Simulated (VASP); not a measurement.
# SnO2 in VASP: notebook, part 2 of 3

VASP 6.6.1. Earlier steps stand in the parts before.

### 3 Single point, r2SCAN (strain -4.0%)

Input file POSCAR:

```
SnO2
1.0
    2.9396146541      0.0000000000      0.0000000000
   -1.4698073271      2.5457809678      0.0000000000
    0.0000000000      0.0000000000     28.8864204808
Sn O
1 2
Direct
    0.3333333333      0.6666666667      0.3115650832
    0.6666666667      0.3333333333      0.3539509077
    0.6666666667      0.3333333333      0.2691792587
```

Input file INCAR.step1:

```
PREC = Accurate
ENCUT = 520
ISMEAR = 0
SIGMA = 0.01
LREAL = False
LASPH = True
NELM = 100
LDIPOL = True
IDIPOL = 3
DIPOL = 0.5 0.5 0.312
NBANDS = 20
GGA = PE
ALGO = Normal
EDIFF = 1E-4
LWAVE = True
LCHARG = False
```

Input file INCAR.step2:

```
PREC = Accurate
ENCUT = 520
EDIFF = 1E-7
ISMEAR = 0
SIGMA = 0.01
LREAL = False
LASPH = True
NELM = 100
ALGO = Normal
ISIF = 2
LWAVE = False
LCHARG = False
LDIPOL = True
IDIPOL = 3
DIPOL = 0.5 0.5 0.312
METAGGA = R2SCAN
LMIXTAU = True
NBANDS = 20
ISTART = 1
```

Input file KPOINTS:

```
regular mesh
0
Gamma
  12 12 1
```

Potentials or basis: VASP PAW PBE potentials, release 64 (Sn_d, O).

Command:

```bash
> cat potpaw_PBE.64/Sn_d/POTCAR potpaw_PBE.64/O/POTCAR > POTCAR
> cp INCAR.step1 INCAR
> mpirun -np 1 vasp_std > vasp.out
> cp INCAR.step2 INCAR
> mpirun -np 1 vasp_std > vasp.out
```

OUTCAR:

```text
PREC = Accurate
   ENCUT = 520
   EDIFF = 1E-7
   ISMEAR = 0
   LREAL = False
   LASPH = True
   NELM = 100
   ISIF = 2
   METAGGA = R2SCAN
   ISTART = 1

 ion  position               nearest neighbor table
   1  0.333  0.667  0.312-   2 2.09   3 2.09   2 2.09   3 2.09   2 2.09   3 2.09
   2  0.667  0.333  0.354-   1 2.09   1 2.09   1 2.09
   3  0.667  0.333  0.269-   1 2.09   1 2.09   1 2.09

  LATTYP: Found a hexagonal cell.
 ALAT       =     2.9396146541
 C/A-ratio  =     9.8266010616

  Lattice vectors:

 A1 = (   2.9396146541,   0.0000000000,   0.0000000000)
 A2 = (  -1.4698073271,   2.5457809678,   0.0000000000)
 A3 = (   0.0000000000,   0.0000000000,  28.8864204808)

Analysis of symmetry for initial positions (statically):
=====================================================================
 Subroutine PRICEL returns:
 Original cell was already a primitive cell.

 Routine SETGRP: Setting up the symmetry group for a
 hexagonal supercell.

 Subroutine GETGRP returns: Found 12 space group operations
 (whereof  6 operations were pure point group operations)
 out of a pool of 24 trial point group operations.

The static configuration has the point symmetry C_3v.
 The point group associated with its full space group is D_3h.

Analysis of symmetry for dynamics (positions and initial velocities):
=====================================================================
 Subroutine PRICEL returns:
 Original cell was already a primitive cell.

 Routine SETGRP: Setting up the symmetry group for a
 hexagonal supercell.

 Subroutine GETGRP returns: Found 12 space group operations
 (whereof  6 operations were pure point group operations)
 out of a pool of 24 trial point group operations.

The dynamic configuration has the point symmetry C_3v.
 The point group associated with its full space group is D_3h.

 Subroutine INISYM returns: Found 12 space group operations
 (whereof  6 operations are pure point group operations),
 and found     1 'primitive' translations

----------------------------------------------------------------------------------------

                                     Primitive cell

  volume of cell :     216.1749

  direct lattice vectors                    reciprocal lattice vectors
     2.939614654  0.000000000  0.000000000     0.340180642  0.196403385  0.000000000
    -1.469807327  2.545780968  0.000000000     0.000000000  0.392806770  0.000000000
     0.000000000  0.000000000 28.886420481     0.000000000  0.000000000  0.034618343

  length of vectors
     2.939614654  2.939614654 28.886420481     0.392806770  0.392806770  0.034618343

  position of ions in fractional coordinates (direct lattice)
     0.333333333  0.666666667  0.311565083
     0.666666667  0.333333333  0.353950908
     0.666666667  0.333333333  0.269179259

  ion indices of the primitive-cell ions
   primitive index   ion index
                 1           1
                 2           2
                 3           3

----------------------------------------------------------------------------------------

 KPOINTS: regular mesh

[... 25 lines left out ...]
  0.083333  0.000000  0.000000      6.000000
  0.166667 -0.000000  0.000000      6.000000
  0.250000 -0.000000  0.000000      6.000000
  0.333333  0.000000  0.000000      6.000000
  0.416667 -0.000000  0.000000      6.000000
[... 11 lines left out ...]
  0.333333  0.250000  0.000000     12.000000
  0.333333  0.333333  0.000000      2.000000
   k-points           NKPTS =     19   k-points in BZ     NKDIM =     19   number of bands    NBANDS=     20
   number of dos      NEDOS =    301   number of ions     NIONS =      3
   total plane-waves  NPLWV = 124416
   dimension x,y,z NGX =    24 NGY =   24 NGZ =  216
   dimension x,y,z NGXF=    48 NGYF=   48 NGZF=  432
   ions per type =               1   2
   NGX,Y,Z   is equivalent  to a cutoff of  13.57, 13.57, 12.43 a.u.
   NGXF,Y,Z  is equivalent  to a cutoff of  27.15, 27.15, 24.86 a.u.
 SYSTEM =  unknown system
   PREC   = accura    normal or accurate (medium, high low for compatibility)
   ISTART =      1    job   : 0-new  1-cont  2-samecut
   ICHARG =      0    charge: 1-file 2-atom 10-const
   ISPIN  =      1    spin polarized calculation?
   LNONCOLLINEAR =      F non collinear calculations
   LSORBIT =      F    spin-orbit coupling
   LASPH  =      T    aspherical Exc in radial PAW
   ENCUT  =  520.0 eV  38.22 Ry    6.18 a.u.   5.47  5.47 53.71*2*pi/ulx,y,z
   NELM   =    100;   NELMIN=  2; NELMDL=  0     # of ELM steps
   EDIFF  = 0.1E-06   stopping-criterion for ELM
   LREAL  =      F    real-space projection
   EDIFFG = 0.1E-05   stopping-criterion for IOM
   NSW    =      0    number of steps for IOM
   IBRION =     -1    ionic relax: 0-MD 1-quasi-New 2-CG
   NFREE  =      0    steps in history (QN), initial steepest desc. (CG)
   ISIF   =      2    stress and relaxation
   ISYM   =      2    0-nonsym 1-usesym 2-fastsym
   POTIM  = 0.5000    time-step for ionic-motion
   TEBEG  =    0.0;   TEEND  =   0.0 temperature during run
   PSTRESS=    0.0 pullay stress
   NELECT =      26.0000    total number of electrons
   NUPDOWN=      -1.0000    fix difference up-down
   EMIN   =  10.00;   EMAX   =-10.00  energy-range for DOS
   EFERMI =   0.00;   METHOD = LEGACY
   ISMEAR =     0;   SIGMA  =   0.01  broadening in eV -4-tet -1-fermi 0-gaus
   EFERMI_NEDOS =   21; number of points for ismear=-14 and -15
   IALGO  =     38    algorithm
   IMIX   =      4    mixing-type and parameters
     AMIX     =   0.40;   BMIX     =  1.00
     AMIX_MAG =   1.60;   BMIX_MAG =  1.00
  volume/ion in A,a.u.               =      72.06       486.27
  Fermi-wavevector in a.u.,A,eV,Ry     =   0.808098  1.527084  8.884917  0.653023
  Thomas-Fermi vector in A             =   1.916841
   LORBIT       =      0    0 simple, 1 ext, 2 COOP (PROOUT), +10 PAW based schemes
   METAGGA = R2SCAN    functional components
   LHFCALC =     F    Hartree Fock is set to
   AEXX    =    0.0000 exact exchange contribution
   IVDW    =     0    specifies the selected vdW correction
   LEPSILON=     F    determine dielectric tensor
   LRPA    =     F    only Hartree local field effects (RPA)
 non-spin polarized calculation
 Gauss-broadening in eV      SIGMA  =   0.01
  energy-cutoff  :      520.00
  volume of cell :      216.17
 maximum number of plane-waves:      5923
 NGX is ok and might be reduce to    24
   NGX = 11   NGY = 11   NGZ =107

 dipolmoment           0.000000      0.000000      0.000001 electrons x Angstroem

 number of electron      25.9999988 magnetization

 dipolmoment           0.000000      0.000000     -0.000001 electrons x Angstroem

 Free energy of the ion-electron system (eV)
  ---------------------------------------------------
  ext. energy  EPLUGINS =         0.00000000
  ---------------------------------------------------
  free energy    TOTEN  =       -39.66752759 eV

  energy without entropy =      -39.66752759  energy(sigma->0) =      -39.66752759

 E-fermi :  -6.7038     XC(G=0):  -2.1857

 val. band max:       -6.7737794124   @ k =   0.3333   0.3333   0.0000
 cond. band min:      -5.1406261309   @ k =   0.0000   0.0000   0.0000
 fundamental gap:      1.6331532815
 Fermi energy:        -6.7037653499

 k-point     1 :       0.0000    0.0000    0.0000
  band No.  band energies     occupation
      1     -27.9810      2.00000
      2     -27.9810      2.00000
      3     -27.9781      2.00000
      4     -27.4633      2.00000
      5     -27.4633      2.00000
      6     -26.7494      2.00000
[... 426 lines left out ...]
     19       8.2587      0.00000
     20       8.8268      0.00000

------------------------ aborting loop because EDIFF is reached ----------------------------------------

 vacuum level on the upper side and lower side of the slab       (xc-potential included)        -0.000         0.000

  FORCE on cell =-STRESS in cart. coord.  units (eV):
  Direction    XX          YY          ZZ          XY          YZ          ZX
  --------------------------------------------------------------------------------------
  -------------------------------------------------------------------------------------
  Total        5.7175417      5.7175417      0.2794198     -0.0000000      0.0000000     -0.0000000
  in kB       42.3754920     42.3754920      2.0709163     -0.0000000      0.0000000     -0.0000000
  external PRESSURE =      28.9406335 kB  Pullay stress =       0.0000000 kB

 VOLUME and BASIS-vectors are now :
 -----------------------------------------------------------------------------
  energy-cutoff  :      520.00
  volume of cell :      216.17
      direct lattice vectors                 reciprocal lattice vectors
     2.939614654  0.000000000  0.000000000     0.340180642  0.196403385  0.000000000
    -1.469807327  2.545780968  0.000000000     0.000000000  0.392806770  0.000000000
     0.000000000  0.000000000 28.886420481     0.000000000  0.000000000  0.034618343

 POSITION                                       TOTAL-FORCE (eV/Angst)
 -----------------------------------------------------------------------------------
     -0.00000      1.69719      9.00000        -0.000000      0.000000      0.000000
      1.46981      0.84859     10.22437         0.000000      0.000000      0.142086
      1.46981      0.84859      7.77563         0.000000      0.000000     -0.142086
 -----------------------------------------------------------------------------------
    total drift:                               -0.000004      0.000003     -0.000163

  FREE ENERGIE OF THE ION-ELECTRON SYSTEM (eV)
  ---------------------------------------------------
  free  energy   TOTEN  =       -39.6675275934 eV

  energy  without entropy=      -39.6675275934  energy(sigma->0) =      -39.66752759

 vacuum level on the upper side and lower side of the slab         2.419         2.420
```

Run time: 4 min. Hardware: 1 thread of Intel Xeon 6975P-C (Granite Rapids), shared host; peak memory 0.41 GiB.

What came out:

| Property | Result |
| --- | --- |
| Free energy | -39.6675 eV |
| Largest force | 0.142 eV/Å |
| Band gap on the k mesh | 1.63 eV, indirect (least direct gap 2.27 eV) |

Forces in eV/Å, atoms in the order of the input:
```
Sn   0.000  0.000  0.000
O    0.000  0.000  0.142
O    0.000  0.000 -0.142
```

Caveat: the cell differs from its parent crystal (strain -4.0%); the PAW data sets were made with another functional, which shifts forces and pressure a little; spin-orbit coupling is left out, which moves the levels of the heavy elements.

### 4 Single point, r2SCAN (strain -1.0%)

Input file POSCAR:

```
SnO2
1.0
    3.0314776121      0.0000000000      0.0000000000
   -1.5157388060      2.6253366231      0.0000000000
    0.0000000000      0.0000000000     28.8864204808
Sn O
1 2
Direct
    0.3333333333      0.6666666667      0.3115650832
    0.6666666667      0.3333333333      0.3534861056
    0.6666666667      0.3333333333      0.2696440608
```

Input file INCAR.step1:

```
SYSTEM = SnO2
ALGO     = Normal         ! electronic algorithm
DIPOL    = 0.5 0.5 0.312
EDIFF    = 1E-4           ! SCF threshold, eV
ENCUT    = 520            ! plane-wave cutoff, eV
GGA      = PE             ! functional
IDIPOL   = 3            
ISMEAR   = 0              ! smearing method
LASPH    = .True.         ! aspherical terms in the spheres
LCHARG   = .False.        ! write CHGCAR
LDIPOL   = .True.       
LREAL    = .False.        ! projectors in reciprocal space
LWAVE    = .True.         ! write WAVECAR
NBANDS   = 20             ! bands
NELM     = 100            ! most SCF steps
PREC     = Accurate       ! precision mode
SIGMA    = 0.01           ! smearing width, eV
```

Input file INCAR.step2:

```
SYSTEM = SnO2
ALGO     = Normal         ! electronic algorithm
DIPOL    = 0.5 0.5 0.312
EDIFF    = 1E-7           ! SCF threshold, eV
ENCUT    = 520            ! plane-wave cutoff, eV
IDIPOL   = 3            
ISIF     = 2              ! what is computed and relaxed
ISMEAR   = 0              ! smearing method
ISTART   = 1            
LASPH    = .True.         ! aspherical terms in the spheres
LCHARG   = .False.        ! write CHGCAR
LDIPOL   = .True.       
LMIXTAU  = .True.       
LREAL    = .False.        ! projectors in reciprocal space
LWAVE    = .False.        ! write WAVECAR
METAGGA  = R2SCAN         ! meta-GGA
NBANDS   = 20             ! bands
NELM     = 100            ! most SCF steps
PREC     = Accurate       ! precision mode
SIGMA    = 0.01           ! smearing width, eV
```

Input file KPOINTS:

```
k-points
0
Gamma
  12 12 1
  0 0 0
```

Potentials or basis: VASP PAW PBE potentials, release 64 (Sn_d, O).

Command:

```bash
> cat potpaw_PBE.64/Sn_d/POTCAR potpaw_PBE.64/O/POTCAR > POTCAR
> cp INCAR.step1 INCAR
> mpirun -np 1 vasp_std > vasp.out
> cp INCAR.step2 INCAR
> mpirun -np 1 vasp_std > vasp.out
```

OUTCAR:

```text
SYSTEM = SnO2
   EDIFF = 1E-7
   ENCUT = 520
   ISIF = 2
   ISMEAR = 0
   ISTART = 1
   LASPH = .True.
   LREAL = .False.
   METAGGA = R2SCAN
   NELM = 100
   PREC = Accurate

 ion  position               nearest neighbor table
   1  0.333  0.667  0.312-   2 2.13   3 2.13   2 2.13   3 2.13   2 2.13   3 2.13
   2  0.667  0.333  0.353-   1 2.13   1 2.13   1 2.13
   3  0.667  0.333  0.270-   1 2.13   1 2.13   1 2.13

  LATTYP: Found a hexagonal cell.
 ALAT       =     3.0314776121
 C/A-ratio  =     9.5288252717

  Lattice vectors:

 A1 = (   3.0314776121,   0.0000000000,   0.0000000000)
 A2 = (  -1.5157388060,   2.6253366231,   0.0000000000)
 A3 = (   0.0000000000,   0.0000000000,  28.8864204808)

Analysis of symmetry for initial positions (statically):
=====================================================================
 Subroutine PRICEL returns:
 Original cell was already a primitive cell.

 Routine SETGRP: Setting up the symmetry group for a
 hexagonal supercell.

 Subroutine GETGRP returns: Found 12 space group operations
[... 169 lines left out ...]

 val. band max:       -6.6508280233   @ k =   0.3333   0.3333   0.0000
 cond. band min:      -5.4756334342   @ k =   0.0000   0.0000   0.0000
 fundamental gap:      1.1751945891
 Fermi energy:        -6.5119588796

 k-point     1 :       0.0000    0.0000    0.0000
  band No.  band energies     occupation
      1     -27.9893      2.00000
      2     -27.9893      2.00000
      3     -27.9394      2.00000
      4     -27.5865      2.00000
      5     -27.5865      2.00000
      6     -26.4316      2.00000
[... 426 lines left out ...]
     19       7.6500      0.00000
     20       8.1955      0.00000

------------------------ aborting loop because EDIFF is reached ----------------------------------------

 vacuum level on the upper side and lower side of the slab       (xc-potential included)        -0.007        -0.007

  FORCE on cell =-STRESS in cart. coord.  units (eV):
  Direction    XX          YY          ZZ          XY          YZ          ZX
  --------------------------------------------------------------------------------------
  -------------------------------------------------------------------------------------
  Total        1.5991486      1.5991486      0.2169428      0.0000000      0.0000000      0.0000000
  in kB       11.1446471     11.1446471      1.5118987      0.0000000      0.0000000      0.0000000
  external PRESSURE =       7.9337310 kB  Pullay stress =       0.0000000 kB

 VOLUME and BASIS-vectors are now :
 -----------------------------------------------------------------------------
  energy-cutoff  :      520.00
  volume of cell :      229.90
      direct lattice vectors                 reciprocal lattice vectors
     3.031477612  0.000000000  0.000000000     0.329872138  0.190451767  0.000000000
    -1.515738806  2.625336623  0.000000000     0.000000000  0.380903535  0.000000000
     0.000000000  0.000000000 28.886420481     0.000000000  0.000000000  0.034618343

 POSITION                                       TOTAL-FORCE (eV/Angst)
 -----------------------------------------------------------------------------------
     -0.00000      1.75022      9.00000        -0.000000      0.000000      0.000000
      1.51574      0.87511     10.21095         0.000000     -0.000000      0.117077
      1.51574      0.87511      7.78905         0.000000     -0.000000     -0.117077
 -----------------------------------------------------------------------------------
    total drift:                               -0.000004      0.000002     -0.000001

  FREE ENERGIE OF THE ION-ELECTRON SYSTEM (eV)
  ---------------------------------------------------
  free  energy   TOTEN  =       -39.8908352476 eV

  energy  without entropy=      -39.8908352476  energy(sigma->0) =      -39.89083525

 vacuum level on the upper side and lower side of the slab         2.288         2.288
```

Run time: 3.9 min. Hardware: 1 thread of Intel Xeon 6975P-C (Granite Rapids), shared host; peak memory 0.42 GiB.

Results:

```
Free energy            : -39.8908 eV
Largest force          : 0.117 eV/Å
Band gap on the k mesh : 1.18 eV, indirect (least direct gap 1.95 eV)
```

Forces in eV/Å, atoms in the order of the input:
```
Sn   0.000  0.000  0.000
O    0.000  0.000  0.117
O    0.000  0.000 -0.117
```

Caveat: the cell differs from its parent crystal (strain -1.0%); the PAW data sets were made with another functional, which shifts forces and pressure a little; spin-orbit coupling is left out, which moves the levels of the heavy elements.

### 5 Single point, r2SCAN

Input file POSCAR:

```
SnO2
1.0
    3.0620985980      0.0000000000      0.0000000000
   -1.5310492990      2.6518551748      0.0000000000
    0.0000000000      0.0000000000     28.8864204808
Sn O
1 2
Direct
    0.3333333333      0.6666666667      0.3115650832
    0.6666666667      0.3333333333      0.3533667764
    0.6666666667      0.3333333333      0.2697633900
```

Input file INCAR.step1:

```
ALGO = Normal
DIPOL = 0.5 0.5 0.312
EDIFF = 1E-4
ENCUT = 520
GGA = PE
IDIPOL = 3
ISMEAR = 0
LASPH = T
LCHARG = F
LDIPOL = T
LREAL = F
LWAVE = T
NBANDS = 20
NELM = 60
PREC = Accurate
SIGMA = 0.01
```

Input file INCAR.step2:

```
ALGO = Normal
DIPOL = 0.5 0.5 0.312
EDIFF = 1E-6
ENCUT = 520
IDIPOL = 3
ISIF = 2
ISMEAR = 0
ISTART = 1
LASPH = T
LCHARG = F
LDIPOL = T
LMIXTAU = T
LREAL = F
LWAVE = F
METAGGA = R2SCAN
NBANDS = 20
NELM = 60
PREC = Accurate
SIGMA = 0.01
```

Input file KPOINTS:

```
k-points
0
Gamma
  12 12 1
```

Command:

```bash
> cat potpaw_PBE.64/Sn_d/POTCAR potpaw_PBE.64/O/POTCAR > POTCAR
> cp INCAR.step1 INCAR
> mpirun -np 1 vasp_std > vasp.out
> cp INCAR.step2 INCAR
> mpirun -np 1 vasp_std > vasp.out
```

It took 3.5 min on 1 thread of Intel Xeon 6975P-C (Granite Rapids), shared host; peak memory 0.41 GiB.

It converged, with:

```
Free energy            : -39.9109 eV
Largest force          : 0.113 eV/Å
Band gap on the k mesh : 1.02 eV, indirect (least direct gap 1.75 eV)
```

Forces in eV/Å, atoms in the order of the input:
```
Sn   0.000  0.000  0.000
O    0.000  0.000  0.113
O    0.000  0.000 -0.113
```

Levels at points of the mesh, in eV from the valence-band top:
| k point | band 11 | band 12 | band 13 | band 14 | band 15 | band 16 |
| --- | --- | --- | --- | --- | --- | --- |
| (0.00, 0.00, 0.00) | -0.89 | -0.89 | -0.73 | 1.02 | 6.65 | 8.83 |
| (0.50, 0.00, 0.00) | -2.89 | -1.06 | -0.07 | 4.59 | 5.16 | 10.49 |

Caveat: the PAW data sets were made with another functional, which shifts forces and pressure a little; spin-orbit coupling is left out, which moves the levels of the heavy elements.

(Continued in part 3 of 3.)
